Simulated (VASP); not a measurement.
# Zr3TiC4 (Cmmm) in VASP: a series of runs

The runs below take Zr3TiC4 through single point, with PBE.

Program: VASP 6.6.1. These are calculated values, not measurements. Logs are shortened: lines on timing, memory, paths and dates and some standing lists are left out, and cuts for length are marked.

## (1) The cell of the first run

Symmetry: Cmmm, No. 65, orthorhombic system. Conventional cell: a = 6.541 Å, b = 9.233 Å, c = 3.279 Å, α = 90.00°, β = 90.00°, γ = 90.00°. Within 3.1 Å of Zr (site symmetry mmm) lie 6 C at 2.35 to 2.36 Å. Within 3.1 Å of Zr (site symmetry 2/m) lie 6 C at 2.31 to 2.32 Å. Within 3.0 Å of Ti (site symmetry mmm) lie 6 C at 2.26 to 2.27 Å. C (site symmetry m2m) has 1 Ti at 2.26 Å and 5 Zr at 2.32 to 2.35 Å within 3.0 Å. Within 3.0 Å of C (site symmetry 2mm) lie 2 Ti at 2.27 Å and 4 Zr at 2.31 to 2.36 Å.

## (2) Single point, PBE

Input file INCAR:

```
SYSTEM = Zr3TiC4
ALGO     = Normal         ! electronic algorithm
EDIFF    = 1E-6           ! SCF threshold, eV
ENCUT    = 520            ! plane-wave cutoff, eV
GGA      = PE             ! functional
ISIF     = 2              ! what is computed and relaxed
ISMEAR   = 0              ! smearing method
LASPH    = .True.         ! aspherical terms in the spheres
LCHARG   = .True.         ! write CHGCAR
LELF     = .True.         ! ELF
LREAL    = .False.        ! projectors in reciprocal space
LVHAR    = .True.       
LWAVE    = .False.        ! write WAVECAR
NBANDS   = 42             ! bands
NELM     = 60             ! most SCF steps
PREC     = Accurate       ! precision mode
SIGMA    = 0.1            ! smearing width, eV
```

Input file KPOINTS:

```
k-points
0
Gamma
  4 4 6
  0 0 0
```

Input file POSCAR:

```
Zr3TiC4
1.0
    3.2703532664     -4.6163960821      0.0000000000
    3.2703532664      4.6163960821      0.0000000000
    0.0000000000      0.0000000000      3.2794718985
Zr Ti C
3 1 4
Direct
    0.5000000000      0.5000000000      0.0000000000
    0.5000000000      0.0000000000      0.5000000000
    0.0000000000      0.5000000000      0.5000000000
    0.0000000000      0.0000000000      0.0000000000
    0.7550161233      0.2449838767      0.0000000000
    0.7594745827      0.7594745827      0.5000000000
    0.2405254173      0.2405254173      0.5000000000
    0.2449838767      0.7550161233      0.0000000000
```

Potentials or basis: VASP PAW PBE potentials, release 64 (Zr_sv, Ti_sv, C).

Started as:

```console
cat potpaw_PBE.64/Zr_sv/POTCAR potpaw_PBE.64/Ti_sv/POTCAR potpaw_PBE.64/C/POTCAR > POTCAR
mpirun -np 1 vasp_std > vasp.out
```

OUTCAR:

```text
SYSTEM = Zr3TiC4
   EDIFF = 1E-6
   ENCUT = 520
   GGA = PE
   ISIF = 2
   ISMEAR = 0
   LASPH = .True.
   LREAL = .False.
   NELM = 60
   PREC = Accurate

 ion  position               nearest neighbor table
   1  0.500  0.500  0.000-   5 2.35   8 2.35   7 2.36   6 2.36   6 2.36   7 2.36   2 3.27   3 3.27
                             2 3.27   3 3.27   2 3.27   2 3.27   3 3.27   3 3.27   4 3.27   4 3.27
   2  0.500  0.000  0.500-   6 2.31   7 2.31   5 2.32   8 2.32   5 2.32   8 2.32   1 3.27   4 3.27
                             1 3.27   4 3.27   1 3.27   1 3.27   4 3.27   4 3.27   3 3.27   3 3.27
   3  0.000  0.500  0.500-   6 2.31   7 2.31   5 2.32   8 2.32   5 2.32   8 2.32   1 3.27   4 3.27
                             1 3.27   4 3.27   4 3.27   4 3.27   1 3.27   1 3.27   2 3.27   2 3.27
   4  0.000  0.000  0.000-   5 2.26   8 2.26   7 2.27   6 2.27   6 2.27   7 2.27   2 3.27   3 3.27
                             2 3.27   3 3.27   3 3.27   3 3.27   2 3.27   2 3.27   1 3.27   1 3.27
   5  0.755  0.245  0.000-   4 2.26   3 2.32   2 2.32   2 2.32   3 2.32   1 2.35
   6  0.759  0.759  0.500-   4 2.27   4 2.27   2 2.31   3 2.31   1 2.36   1 2.36
   7  0.241  0.241  0.500-   4 2.27   4 2.27   2 2.31   3 2.31   1 2.36   1 2.36
   8  0.245  0.755  0.000-   4 2.26   3 2.32   2 2.32   2 2.32   3 2.32   1 2.35

  LATTYP: Found a base centered orthorhombic cell.
 ALAT       =     6.5407065328
 B/A-ratio  =     1.4115894235
 C/A-ratio  =     0.5013941356

  Lattice vectors:

 A1 = (   3.2703532664,  -4.6163960821,   0.0000000000)
 A2 = (   3.2703532664,   4.6163960821,   0.0000000000)
 A3 = (   0.0000000000,   0.0000000000,   3.2794718985)

Analysis of symmetry for initial positions (statically):
=====================================================================
 Subroutine PRICEL returns:
 Original cell was already a primitive cell.

 Routine SETGRP: Setting up the symmetry group for a
 base centered orthorhombic supercell.

 Subroutine GETGRP returns: Found  8 space group operations
 (whereof  8 operations were pure point group operations)
 out of a pool of  8 trial point group operations.

The static configuration has the point symmetry D_2h.

Analysis of symmetry for dynamics (positions and initial velocities):
=====================================================================
 Subroutine PRICEL returns:
 Original cell was already a primitive cell.

 Routine SETGRP: Setting up the symmetry group for a
 base centered orthorhombic supercell.

 Subroutine GETGRP returns: Found  8 space group operations
 (whereof  8 operations were pure point group operations)
 out of a pool of  8 trial point group operations.

[... 121 lines left out ...]
   TEBEG  =    0.0;   TEEND  =   0.0 temperature during run
   PSTRESS=    0.0 pullay stress
   NELECT =      64.0000    total number of electrons
   NUPDOWN=      -1.0000    fix difference up-down
   EMIN   =  10.00;   EMAX   =-10.00  energy-range for DOS
   EFERMI =   0.00;   METHOD = LEGACY
   ISMEAR =     0;   SIGMA  =   0.10  broadening in eV -4-tet -1-fermi 0-gaus
   EFERMI_NEDOS =   21; number of points for ismear=-14 and -15
   IALGO  =     38    algorithm
   IMIX   =      4    mixing-type and parameters
     AMIX     =   0.40;   BMIX     =  1.00
     AMIX_MAG =   1.60;   BMIX_MAG =  1.00
  volume/ion in A,a.u.               =      12.38        83.53
  Fermi-wavevector in a.u.,A,eV,Ry     =   1.415438  2.674791 27.258804  2.003466
  Thomas-Fermi vector in A             =   2.536877
   LORBIT       =      0    0 simple, 1 ext, 2 COOP (PROOUT), +10 PAW based schemes
   GGA     = PE    functional components
   LHFCALC =     F    Hartree Fock is set to
   AEXX    =    0.0000 exact exchange contribution
   IVDW    =     0    specifies the selected vdW correction
   LEPSILON=     F    determine dielectric tensor
   LRPA    =     F    only Hartree local field effects (RPA)
 non-spin polarized calculation
 Gauss-broadening in eV      SIGMA  =   0.10
  energy-cutoff  :      520.00
  volume of cell :       99.02
 maximum number of plane-waves:      2708
   NGX = 21   NGY = 21   NGZ = 13

 number of electron      64.0000009 magnetization

 Free energy of the ion-electron system (eV)
  ---------------------------------------------------
  ext. energy  EPLUGINS =         0.00000000
  ---------------------------------------------------
  free energy    TOTEN  =       -76.69065486 eV

  energy without entropy =      -76.68454695  energy(sigma->0) =      -76.68760091

 E-fermi :   9.4439     XC(G=0): -12.2102

 val. band max:        9.4437149099   @ k =   0.0000   0.0000   0.0000
 cond. band min:       9.4679220687   @ k =   0.2500   0.2500   0.3333
 fundamental gap:      0.0242071588
 Fermi energy:         9.4438529786

 k-point     1 :       0.0000    0.0000    0.0000
  band No.  band energies     occupation
      1     -47.4026      2.00000
      2     -38.6315      2.00000
      3     -38.4076      2.00000
      4     -38.3818      2.00000
      5     -23.6572      2.00000
      6     -23.6305      2.00000
[... 1069 lines left out ...]
     41      14.6557      0.00000
     42      14.9294      0.00000

 [... further k-points ...]

------------------------ aborting loop because EDIFF is reached ----------------------------------------

  FORCE on cell =-STRESS in cart. coord.  units (eV):
  Direction    XX          YY          ZZ          XY          YZ          ZX
  --------------------------------------------------------------------------------------
  -------------------------------------------------------------------------------------
  Total        0.0038496      0.0709424      0.0070695      0.0000000      0.0000000      0.0000000
  in kB        0.0622871      1.1478487      0.1143844      0.0000000      0.0000000      0.0000000
  external PRESSURE =       0.4415067 kB  Pullay stress =       0.0000000 kB

 VOLUME and BASIS-vectors are now :
 -----------------------------------------------------------------------------
  energy-cutoff  :      520.00
  volume of cell :       99.02
      direct lattice vectors                 reciprocal lattice vectors
     3.270353266 -4.616396082  0.000000000     0.152888682 -0.108309597  0.000000000
     3.270353266  4.616396082  0.000000000     0.152888682  0.108309597  0.000000000
     0.000000000  0.000000000  3.279471899     0.000000000  0.000000000  0.304927144

 POSITION                                       TOTAL-FORCE (eV/Angst)
 -----------------------------------------------------------------------------------
      3.27035      0.00000      0.00000        -0.000000      0.000000      0.000000
      1.63518     -2.30820      1.63974        -0.000000     -0.000000      0.000000
      1.63518      2.30820      1.63974        -0.000000      0.000000      0.000000
      0.00000      0.00000      0.00000        -0.000000      0.000000      0.000000
      3.27035     -2.35451      0.00000        -0.000000      0.001630      0.000000
      4.96750      0.00000      1.63974        -0.003340      0.000000      0.000000
      1.57321      0.00000      1.63974         0.003340      0.000000      0.000000
      3.27035      2.35451      0.00000        -0.000000     -0.001630      0.000000
 -----------------------------------------------------------------------------------
    total drift:                               -0.000000     -0.000000      0.000000

  FREE ENERGIE OF THE ION-ELECTRON SYSTEM (eV)
  ---------------------------------------------------
  free  energy   TOTEN  =       -76.6906548640 eV

  energy  without entropy=      -76.6845469507  energy(sigma->0) =      -76.68760091
```

OSZICAR:

```text
N       E                     dE             d eps       ncg     rms          rms(c)
DAV:   1     0.709599141052E+03    0.70960E+03   -0.32006E+04  2352   0.161E+03
DAV:   2    -0.258730472678E+01   -0.71219E+03   -0.67787E+03  2474   0.479E+02
DAV:   3    -0.876288267623E+02   -0.85042E+02   -0.81112E+02  3662   0.144E+02
DAV:   4    -0.928413600745E+02   -0.52125E+01   -0.51936E+01  3392   0.323E+01
DAV:   5    -0.930977475861E+02   -0.25639E+00   -0.25629E+00  3672   0.653E+00    0.409E+01
DAV:   6    -0.779031019511E+02    0.15195E+02   -0.10819E+02  3110   0.470E+01    0.191E+01
DAV:   7    -0.780240911257E+02   -0.12099E+00   -0.32406E+01  3452   0.361E+01    0.129E+01
DAV:   8    -0.768903961818E+02    0.11337E+01   -0.42310E+00  3466   0.113E+01    0.802E+00
DAV:   9    -0.768202132419E+02    0.70183E-01   -0.17958E+00  3550   0.933E+00    0.350E+00
DAV:  10    -0.766968674943E+02    0.12335E+00   -0.90498E-01  3424   0.637E+00    0.858E-01
DAV:  11    -0.766905062977E+02    0.63612E-02   -0.47762E-02  3278   0.127E+00    0.272E-01
DAV:  12    -0.766906648270E+02   -0.15853E-03   -0.38007E-03  3138   0.368E-01    0.107E-01
DAV:  13    -0.766906475111E+02    0.17316E-04   -0.83150E-04  3208   0.129E-01    0.365E-02
DAV:  14    -0.766906546368E+02   -0.71257E-05   -0.87924E-05  3354   0.497E-02    0.250E-02
DAV:  15    -0.766906554968E+02   -0.85999E-06   -0.15482E-05  2888   0.248E-02    0.508E-03
DAV:  16    -0.766906548640E+02    0.63277E-06   -0.14152E-06  2030   0.637E-03
   1 F= -.76690655E+02 E0= -.76687601E+02  d E =-.610791E-02
```

stdout:

```text
POSCAR found type information on POSCAR ZrTiC
 POSCAR found :  3 types and       8 ions
 scaLAPACK will be used
 LDA part: xc-table for (Slater+PW92), standard interpolation
 POSCAR, INCAR and KPOINTS ok, starting setup
 FFT: planning ... GRIDC
 FFT: planning ... GRID_SOFT
 FFT: planning ... GRID
 WAVECAR not read
 entering main loop
```

It took 62 s on 1 thread of Intel Xeon 6975P-C (Granite Rapids), shared host; peak memory 0.25 GiB.

What came out:

* Free energy: -76.6907 eV
* Pressure: 0.0 GPa
* Largest force: 0.003 eV/Å
* Band gap on the k mesh: zero (bands 32 and 33 overlap by 1.28 eV)

Forces in eV/Å, atoms in the order of the input:
```
Zr   0.000  0.000  0.000
Zr   0.000  0.000  0.000
Zr   0.000  0.000  0.000
Ti   0.000  0.000  0.000
C    0.000  0.002  0.000
C   -0.003  0.000  0.000
C    0.003  0.000  0.000
C    0.000 -0.002  0.000
```

## (3) Single point, PBE

Input file INCAR:

```
SYSTEM = Zr3TiC4
PREC = Accurate
ENCUT = 520
EDIFF = 1E-7
ISMEAR = 0
SIGMA = 0.2
LREAL = .False.
LASPH = .True.
NELM = 100
ALGO = Normal
ISIF = 2
LWAVE = .False.
LCHARG = .True.
GGA = PE
LELF = .True.
LVHAR = .True.
NBANDS = 42
```

Input file KPOINTS:

```
regular mesh
0
Gamma
  6 4 4
  0 0 0
```

Input file POSCAR:

```
Zr3TiC4
1.0
    0.0000000000      0.0000000000      3.2755686030
    3.2688528049     -4.6215224853      0.0000000000
    3.2688528049      4.6215224853      0.0000000000
Zr Ti C
3 1 4
Direct
    0.0000000000      0.5000000000      0.5000000000
    0.5000000000      0.5000000000      0.0000000000
    0.5000000000      0.0000000000      0.5000000000
    0.0000000000      0.0000000000      0.0000000000
    0.0000000000      0.7548179297      0.2451820703
    0.5000000000      0.7596579960      0.7596579960
    0.5000000000      0.2403420040      0.2403420040
    0.0000000000      0.2451820703      0.7548179297
```

Potentials or basis: VASP PAW PBE potentials, release 64 (Zr_sv, Ti_sv, C).

Started as:

```console
cat potpaw_PBE.64/Zr_sv/POTCAR potpaw_PBE.64/Ti_sv/POTCAR potpaw_PBE.64/C/POTCAR > POTCAR
mpirun -np 1 vasp_std > vasp.out
```

Run time: 58 s. Hardware: 1 thread of Intel Xeon 6975P-C (Granite Rapids), shared host; peak memory 0.25 GiB.

Results (log left out):

| Item | Value |
| --- | --- |
| Free energy | -76.6982 eV |
| Pressure | 0.2 GPa |
| Largest force | 0.009 eV/Å |
| Band gap on the k mesh | zero (bands 32 and 33 overlap by 1.27 eV) |

Forces on the atoms (eV/Å):
```
Zr   0.000  0.000  0.000
Zr   0.000  0.000  0.000
Zr   0.000  0.000  0.000
Ti   0.000  0.000  0.000
C    0.000 -0.009  0.000
C   -0.008  0.000  0.000
C    0.008  0.000  0.000
C    0.000  0.009  0.000
```

Stress tensor (GPa, compression positive):
```
 0.19  0.00  0.00
 0.00 -0.04  0.00
 0.00  0.00  0.39
```

Levels at points of the mesh, in eV from the Fermi level:
```tsv
k point	band 28	band 29	band 30	band 31	band 32	band 33	band 34	band 35	band 36	band 37
(0.00, 0.00, 0.00)	-1.68	0.01	0.06	0.92	0.95	0.96	1.09	1.11	1.12	2.21
(0.50, 0.00, 0.00)	-2.49	-2.36	-2.16	-2.15	-2.01	2.03	2.68	2.68	3.28	3.41
(0.00, 0.50, 0.00)	-1.77	-1.74	-1.69	-1.65	-1.64	1.32	1.68	1.80	1.99	2.56
(0.50, 0.50, 0.00)	-2.17	-1.77	-1.72	-1.70	-1.66	1.27	1.55	1.61	1.72	2.68
(0.00, 0.50, 0.50)	-2.01	-0.61	-0.53	-0.43	-0.39	-0.32	-0.30	2.15	2.51	3.18
(0.50, 0.50, 0.50)	-2.33	-1.68	-1.66	-0.19	0.09	0.09	0.29	2.61	2.97	3.33
```

The gap in the log of VASP goes by the Fermi energy; the results here count the filled bands.